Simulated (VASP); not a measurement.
# KBr (Fm-3m) in VASP: a series of runs

Runs on KBr. Level: PBE. Tasks: elastic constants.

Program: VASP 6.6.1. These are calculated values, not measurements. Logs are shortened: lines on timing, memory, paths and dates and some standing lists are left out, and cuts for length are marked.

## Step 1: The cell of the first run

The structure is cubic, space group Fm-3m (No. 225). The conventional cell has a = 6.567 Å, b = 6.567 Å, c = 6.567 Å, α = 90.00°, β = 90.00°, γ = 90.00°. Within 4.3 Å of K (site symmetry m-3m) lie 6 Br at 3.28 Å. Within 4.3 Å of Br (site symmetry m-3m) lie 6 K at 3.28 Å.

## Step 2: Elastic constants, PBE

INCAR reads:

```
SYSTEM = KBr
ALGO     = Normal         ! electronic algorithm
EDIFF    = 1E-8           ! SCF threshold, eV
ENCUT    = 600            ! plane-wave cutoff, eV
GGA      = PE             ! functional
IBRION   = 6              ! ionic algorithm
ISIF     = 3              ! what is computed and relaxed
ISMEAR   = 0              ! smearing method
LASPH    = .True.         ! aspherical terms in the spheres
LCHARG   = .False.        ! write CHGCAR
LREAL    = .False.        ! projectors in reciprocal space
LWAVE    = .False.        ! write WAVECAR
NELM     = 100            ! most SCF steps
NFREE    = 2            
NSW      = 1              ! ionic steps
POTIM    = 0.015          ! step
PREC     = Accurate       ! precision mode
SIGMA    = 0.01           ! smearing width, eV
```

KPOINTS reads:

```
k-points
0
Gamma
  6 6 6
  0 0 0
```

POSCAR reads:

```
KBr
1.0
    0.0000000000      3.2834000000      3.2834000000
    3.2834000000      0.0000000000      3.2834000000
    3.2834000000      3.2834000000      0.0000000000
K Br
1 1
Direct
    0.0000000000      0.0000000000      0.0000000000
    0.5000000000      0.5000000000      0.5000000000
```

Potentials or basis: VASP PAW PBE potentials, release 64 (K_sv, Br).

On the command line:

```sh
cat potpaw_PBE.64/K_sv/POTCAR potpaw_PBE.64/Br/POTCAR > POTCAR
mpirun -np 1 vasp_std > vasp.out
```

OUTCAR:

```text
SYSTEM = KBr
   EDIFF = 1E-8
   ENCUT = 600
   GGA = PE
   IBRION = 6
   ISIF = 3
   ISMEAR = 0
   LASPH = .True.
   LREAL = .False.
   NELM = 100
   NFREE = 2
   NSW = 1
   POTIM = 0.015
   PREC = Accurate

 ion  position               nearest neighbor table
   1  0.000  0.000  0.000-   2 3.28   2 3.28   2 3.28   2 3.28   2 3.28   2 3.28
   2  0.500  0.500  0.500-   1 3.28   1 3.28   1 3.28   1 3.28   1 3.28   1 3.28

  LATTYP: Found a face centered cubic cell.
 ALAT       =     6.5668000000

  Lattice vectors:

 A1 = (   0.0000000000,   3.2834000000,   3.2834000000)
 A2 = (   3.2834000000,   0.0000000000,   3.2834000000)
 A3 = (   3.2834000000,   3.2834000000,   0.0000000000)

Analysis of symmetry for initial positions (statically):
=====================================================================
 Subroutine PRICEL returns:
 Original cell was already a primitive cell.

 Routine SETGRP: Setting up the symmetry group for a
 face centered cubic supercell.

 Subroutine GETGRP returns: Found 48 space group operations
 (whereof 48 operations were pure point group operations)
 out of a pool of 48 trial point group operations.

The static configuration has the point symmetry O_h .

Analysis of symmetry for dynamics (positions and initial velocities):
=====================================================================
 Subroutine PRICEL returns:
 Original cell was already a primitive cell.

 Routine SETGRP: Setting up the symmetry group for a
 face centered cubic supercell.

 Subroutine GETGRP returns: Found 48 space group operations
 (whereof 48 operations were pure point group operations)
 out of a pool of 48 trial point group operations.

The dynamic configuration has the point symmetry O_h .

 Subroutine INISYM returns: Found 48 space group operations
[... 344 lines left out ...]
      6      -1.6799      2.00000
      7      -1.6799      2.00000
      8      -1.6799      2.00000
      9       2.7951      0.00000
     10       5.9270      0.00000
     11       5.9270      0.00000
     12       5.9270      0.00000
[... 331 lines left out ...]
 k-point    24 :       0.0000   -0.3333    0.3333
  band No.  band energies     occupation
      1     -29.4211      2.00000
      2     -14.0409      2.00000
      3     -12.9759      2.00000
      4     -12.9264      2.00000
      5     -12.7790      2.00000
      6      -2.4949      2.00000
      7      -2.3035      2.00000
      8      -2.0353      2.00000
      9       5.3073      0.00000
     10       6.4113      0.00000
     11       6.9296      0.00000
     12       7.5043      0.00000

 [... further k-points ...]
[... 5 lines left out ...]
  --------------------------------------------------------------------------------------
  -------------------------------------------------------------------------------------
  Total        0.4581937      0.4559810      0.4559810      0.0000000      0.0000000      0.0000000
  in kB       10.3695121     10.3194364     10.3194364      0.0000000      0.0000000      0.0000000
  external PRESSURE =      10.3361283 kB  Pullay stress =       0.0000000 kB
[... 17 lines left out ...]
  FREE ENERGIE OF THE ION-ELECTRON SYSTEM (eV)
  ---------------------------------------------------
  free  energy   TOTEN  =        -6.2089467930 eV

  energy  without entropy=       -6.2089467930  energy(sigma->0) =       -6.20894679

 INTERNAL STRAIN TENSORS FROM STRAINED CELLS
 ============================================

 INTERNAL STRAIN TENSOR FOR ION    1 for displacements in x,y,z  (eV/Angst):
          X           Y           Z          XY          YZ          ZX
  --------------------------------------------------------------------------------
  x    -0.00000     0.00000    -0.00000     0.00000     0.00000     0.00000
  y     0.00000    -0.00000     0.00000     0.00000     0.00000     0.00000
  z     0.00000     0.00000    -0.00000    -0.00000     0.00000     0.00000

 INTERNAL STRAIN TENSORS FROM DISPLACED ATOMS
 ============================================

 INTERNAL STRAIN TENSOR FOR ION    1 for displacements in x,y,z  (eV/Angst):
          X           Y           Z          XY          YZ          ZX
  --------------------------------------------------------------------------------
  x     0.00000     0.00000     0.00000     0.00000     0.00000     0.00000
  y     0.00000     0.00000     0.00000     0.00000     0.00000     0.00000
  z     0.00000     0.00000     0.00000     0.00000     0.00000     0.00000

 INTERNAL STRAIN TENSOR FOR ION    2 for displacements in x,y,z  (eV/Angst):
          X           Y           Z          XY          YZ          ZX
  --------------------------------------------------------------------------------
  x     0.00000     0.00000     0.00000     0.00000     0.00000     0.00000
  y     0.00000     0.00000     0.00000     0.00000     0.00000     0.00000
  z     0.00000     0.00000     0.00000     0.00000     0.00000     0.00000

 Eigenvectors and eigenvalues of the dynamical matrix
 ----------------------------------------------------

   1 f  =    3.523725 THz    22.140220 2PiTHz  117.538831 cm-1    14.572951 meV
             X         Y         Z           dx          dy          dz
      0.000000  0.000000  0.000000     0.783147    0.241819   -0.000000
      3.283400  3.283400  3.283400    -0.547391   -0.169022    0.000000
[... 21 lines left out ...]
   6 f/i=    0.001291 THz     0.008110 2PiTHz    0.043053 cm-1     0.005338 meV
             X         Y         Z           dx          dy          dz
      0.000000  0.000000  0.000000    -0.015805   -0.563594    0.101570
      3.283400  3.283400  3.283400    -0.022613   -0.806329    0.145316

--------------------------------------------------------------------------------------------------------

 ELASTIC MODULI CONTR FROM IONIC RELAXATION (kBar)
 Direction    XX          YY          ZZ          XY          YZ          ZX
 --------------------------------------------------------------------------------
 XX           0.0000      0.0000      0.0000      0.0000      0.0000      0.0000
 YY           0.0000      0.0000      0.0000      0.0000      0.0000      0.0000
 ZZ           0.0000      0.0000      0.0000      0.0000      0.0000      0.0000
 XY           0.0000      0.0000      0.0000      0.0000      0.0000      0.0000
 YZ           0.0000      0.0000      0.0000      0.0000      0.0000      0.0000
 ZX           0.0000      0.0000      0.0000      0.0000      0.0000      0.0000
 --------------------------------------------------------------------------------

 TOTAL ELASTIC MODULI (kBar)
 Direction    XX          YY          ZZ          XY          YZ          ZX
 --------------------------------------------------------------------------------
 XX         414.3035     52.5996     52.5996      0.0000      0.0000      0.0000
 YY          52.5996    414.3035     52.5996      0.0000     -0.0000      0.0000
 ZZ          52.5996     52.5996    414.3035      0.0000      0.0000      0.0000
 XY           0.0000      0.0000      0.0000     48.8466     -0.0000      0.0000
 YZ           0.0000     -0.0000      0.0000     -0.0000     48.8466      0.0000
 ZX           0.0000      0.0000      0.0000      0.0000      0.0000     48.8466
 --------------------------------------------------------------------------------
```

Wall time 7.2 min (1 thread of AMD EPYC 9R45 (Zen 5), shared host); peak memory 0.27 GiB.

What came out:

```
Elastic constants C11, C12, C44                         : 42, 6, 5 GPa
Voigt bulk modulus                                      : 18 GPa
Highest phonon frequency at Γ, LO-TO splitting left out : 118 cm⁻¹
```

Phonon frequencies in cm⁻¹ (negative: imaginary):
```tsv
q point	frequencies
(0.000, 0.000, 0.000)	0 0 0 118 118 118
```

Elastic tensor in Voigt notation (GPa, in the Cartesian axes of the cell as first typed):
```
42  6  6  0  0  0
 6 42  6  0  0  0
 6  6 42  0  0  0
 0  0  0  5  0  0
 0  0  0  0  5  0
 0  0  0  0  0  5
```

Clamped-ion elastic tensor (GPa):
```
42  6  6  0  0  0
 6 42  6  0  0  0
 6  6 42  0  0  0
 0  0  0  5  0  0
 0  0  0  0  5  0
 0  0  0  0  0  5
```

Note on the elastic constants: the cell is under a pressure of 1.0 GPa, the mean of the first three numbers on OUTCAR's first "in kB" line. That line isn't among those quoted here. By convention, VASP's IBRION = 6 tables give the curvature of the energy in logarithmic strain, while the moduli and stability follow from the slopes of stress against strain. In a stressed cell the two differ by the pressure in the nine constants of the upper-left block (C11, C12, …, C33). So 1.0 GPa was added to those nine, and the others, such as C44, are unchanged. That makes C11 42 GPa in place of 41, and the Voigt bulk modulus 18 GPa in place of 17. The table in the OUTCAR excerpt is as VASP printed it.

Caveat: the cell is under stress, which shifts elastic constants.

## Step 3: Elastic constants, PBE

INCAR reads:

```
PREC = Accurate ; ENCUT = 600
EDIFF = 1E-8 ; ISMEAR = 0
SIGMA = 0.01 ; LREAL = F
LASPH = T ; NELM = 100
ALGO = Normal ; ISIF = 3
LWAVE = F ; LCHARG = F
GGA = PE ; IBRION = 6
NFREE = 2 ; POTIM = 0.015
NSW = 1
```

KPOINTS reads:

```
Automatic mesh
0
Gamma
  6 6 6
```

POSCAR is that of step 2.

Potentials or basis: VASP PAW PBE potentials, release 64 (K_sv, Br).

On the command line:

```sh
cat potpaw_PBE.64/K_sv/POTCAR potpaw_PBE.64/Br/POTCAR > POTCAR
mpirun -np 1 vasp_std > vasp.out
```

OUTCAR:

```text
PREC = Accurate
   ENCUT = 600
   EDIFF = 1E-8
   ISMEAR = 0
   LREAL = F
   LASPH = T
   NELM = 100
   ISIF = 3
   GGA = PE
   IBRION = 6
   NFREE = 2
   POTIM = 0.015
   NSW = 1

 ion  position               nearest neighbor table
   1  0.000  0.000  0.000-   2 3.28   2 3.28   2 3.28   2 3.28   2 3.28   2 3.28
   2  0.500  0.500  0.500-   1 3.28   1 3.28   1 3.28   1 3.28   1 3.28   1 3.28

[... 801 lines left out ...]
      0.000000  0.000000  0.000000     0.783147    0.241819   -0.000000
      3.283400  3.283400  3.283400    -0.547391   -0.169022    0.000000
[... 21 lines left out ...]
   6 f/i=    0.001291 THz     0.008110 2PiTHz    0.043053 cm-1     0.005338 meV
             X         Y         Z           dx          dy          dz
      0.000000  0.000000  0.000000    -0.015805   -0.563594    0.101570
      3.283400  3.283400  3.283400    -0.022613   -0.806329    0.145316

--------------------------------------------------------------------------------------------------------

 ELASTIC MODULI CONTR FROM IONIC RELAXATION (kBar)
 Direction    XX          YY          ZZ          XY          YZ          ZX
 --------------------------------------------------------------------------------
 XX           0.0000      0.0000      0.0000      0.0000      0.0000      0.0000
 YY           0.0000      0.0000      0.0000      0.0000      0.0000      0.0000
 ZZ           0.0000      0.0000      0.0000      0.0000      0.0000      0.0000
 XY           0.0000      0.0000      0.0000      0.0000      0.0000      0.0000
 YZ           0.0000      0.0000      0.0000      0.0000      0.0000      0.0000
 ZX           0.0000      0.0000      0.0000      0.0000      0.0000      0.0000
 --------------------------------------------------------------------------------

 TOTAL ELASTIC MODULI (kBar)
 Direction    XX          YY          ZZ          XY          YZ          ZX
 --------------------------------------------------------------------------------
 XX         414.3035     52.5996     52.5996      0.0000      0.0000      0.0000
 YY          52.5996    414.3035     52.5996      0.0000     -0.0000      0.0000
 ZZ          52.5996     52.5996    414.3035      0.0000      0.0000      0.0000
 XY           0.0000      0.0000      0.0000     48.8466     -0.0000      0.0000
 YZ           0.0000     -0.0000      0.0000     -0.0000     48.8466      0.0000
 ZX           0.0000      0.0000      0.0000      0.0000      0.0000     48.8466
 --------------------------------------------------------------------------------
```

OSZICAR:

```text
N       E                     dE             d eps       ncg     rms          rms(c)
DAV:   1     0.111874764871E+03    0.11187E+03   -0.75893E+03   384   0.131E+03
DAV:   2     0.144064975786E+01   -0.11043E+03   -0.10040E+03   448   0.279E+02
DAV:   3    -0.608194455203E+01   -0.75226E+01   -0.74702E+01   500   0.683E+01
[... 223 lines left out ...]
DAV:   9    -0.620894691490E+01    0.10890E-06   -0.14375E-07   904   0.242E-03    0.134E-02
DAV:  10    -0.620894686307E+01    0.51834E-07   -0.21344E-08   836   0.910E-04    0.984E-03
DAV:  11    -0.620894683169E+01    0.31377E-07   -0.69873E-09   564   0.601E-04    0.732E-03
DAV:  12    -0.620894680263E+01    0.29060E-07   -0.18344E-08   780   0.899E-04    0.436E-03
DAV:  13    -0.620894679302E+01    0.96115E-08   -0.46585E-09   488   0.419E-04
  17 F= -.62089468E+01 E0= -.62089468E+01  d E =-.413274E-13
```

Run time: 7.2 min. Hardware: 1 thread of AMD EPYC 9R45 (Zen 5), shared host; peak memory 0.28 GiB.

What came out:

- Elastic constants C11, C12, C44: 42, 6, 5 GPa
- Voigt bulk modulus: 18 GPa
- Highest phonon frequency at Γ, LO-TO splitting left out: 118 cm⁻¹

Phonon frequencies in cm⁻¹ (negative: imaginary):
| q point | frequencies |
| --- | --- |
| (0.000, 0.000, 0.000) | 0 0 0 118 118 118 |

Elastic tensor in Voigt notation (GPa, in the Cartesian axes of the cell as first typed):
```
42  6  6  0  0  0
 6 42  6  0  0  0
 6  6 42  0  0  0
 0  0  0  5  0  0
 0  0  0  0  5  0
 0  0  0  0  0  5
```

Clamped-ion elastic tensor (GPa):
```
42  6  6  0  0  0
 6 42  6  0  0  0
 6  6 42  0  0  0
 0  0  0  5  0  0
 0  0  0  0  5  0
 0  0  0  0  0  5
```

Note on the elastic constants: here the cell is under a pressure of 1.0 GPa, so 1.0 GPa was added to the nine constants of the upper-left block (C11, C12, …, C33). That makes C11 42 GPa in place of 41, and the Voigt bulk modulus 18 GPa in place of 17. The table in the OUTCAR excerpt is as VASP printed it.

Caveat: the cell is under stress, which shifts elastic constants.
